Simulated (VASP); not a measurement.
## BeTe: single point with PBE

The system is BeTe.

```xyz
2
Lattice="0.0283 2.8286 2.8286 2.8286 0.0283 2.8286 2.8569 2.8569 0.0000" Properties=species:S:1:pos:R:3 pbc="T T T"
Be    0.0000    0.0000    0.0062
Te    1.4285    1.4285    1.4081
```

This cell differs from its parent crystal: shear xy strain +2.0%.

```yaml
Program: VASP 6.6.1
Task: single point
Functional: PBE
Potentials_or_basis: VASP PAW PBE potentials, release 64 (Be, Te)
Cutoff: 520 eV
k_mesh: 8 × 8 × 8
Occupations: fermi-dirac, width 0.02 eV
Spin: no spin polarisation
Dipole_correction: no
Further_INCAR_settings: ALGO = Normal; EDIFF = 1e-06; NBANDS = 11
```

The pressure is 0.4 GPa and the largest force is 0.006 eV/Å. The band gap on the k mesh is 1.91 eV (least direct gap 3.44 eV).

Forces in eV/Å, atoms in the order of the input:
```
Be   0.000  0.000  0.006
Te   0.000  0.000 -0.006
```

Stress tensor (GPa, compression positive):
```
 0.36 -1.01  0.00
-1.01  0.36  0.00
 0.00  0.00  0.33
```

Levels at points of the mesh, in eV from the valence-band top:
```
           k point  band 1  band 2  band 3  band 4  band 5  band 6  band 7  band 8
(0.00, 0.00, 0.00)  -12.29   -0.15   -0.08    0.00    3.44    3.45    3.64    3.76
(0.50, 0.00, 0.00)  -10.94   -5.52   -1.25   -1.21    2.89    4.45    4.52    7.70
(0.50, 0.50, 0.00)  -10.50   -5.12   -2.78   -2.56    1.91    2.64    9.49    9.60
(0.00, 0.00, 0.50)  -11.01   -5.54   -1.16   -1.11    3.04    4.52    4.60    7.80
(0.50, 0.00, 0.50)  -10.49   -5.12   -2.67   -2.67    1.93    2.61    9.52    9.53
```

Wall time 33 s on 1 thread of Intel(R) Xeon(R) Platinum 8488C (Sapphire Rapids) (shared host), peak memory 0.19 GiB.

Caveat: the cell differs from its parent crystal (shear xy strain +2.0%); spin-orbit coupling is left out, which moves the levels of the heavy elements. A k mesh can miss the band edges.
